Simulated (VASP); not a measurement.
Input of a VASP 6.6.1 run:

File INCAR:

```
PREC     = Accurate       # precision mode
ENCUT    = 520            # plane-wave cutoff, eV
EDIFF    = 1E-6           # SCF threshold, eV
ISMEAR   = 0              # smearing method
SIGMA    = 0.1            # smearing width, eV
LREAL    = False          # projectors in reciprocal space
LASPH    = True           # aspherical terms in the spheres
NELM     = 100            # most SCF steps
ALGO     = Normal         # electronic algorithm
ISIF     = 2              # what is computed and relaxed
LWAVE    = False          # write WAVECAR
LCHARG   = False          # write CHGCAR
GGA      = PS             # functional
NBANDS   = 26             # bands
```

Contents of KPOINTS:

```
regular mesh
0
Gamma
  10 10 4
```

File POSCAR:

```
Rb
1.0
    3.6266352238     -3.2660575463      0.0000000000
    3.6266352238      3.2660575463      0.0000000000
    0.0000000000      0.0000000000     14.6325941189
Rb
4
Direct
    0.7498688600      0.2501311400      0.1250229735
    0.7501311400      0.2498688600      0.6250229735
    0.2501311400      0.7498688600      0.8749770265
    0.2498688600      0.7501311400      0.3749770265
```

Potentials or basis: VASP PAW PBE potentials, release 64 (Rb_sv).

The run is started by

```console
$ cat potpaw_PBE.64/Rb_sv/POTCAR > POTCAR
$ mpirun -np 1 vasp_std > vasp.out
```

Problem. Estimate the pressure.

Solution. 0.0 GPa.

Problem. Predict the band gap on the k mesh.

Solution. Zero (bands 18 and 19 overlap by 2.06 eV).

Caveat: the PAW data sets were made with another functional, which shifts forces and pressure a little.

Run time: the PBEsol single point behind this (4 atoms in its input) needed 7.1 min on one MPI rank of Intel Xeon Platinum 8488C (Sapphire Rapids). The host was shared with other jobs, which can slow a run.
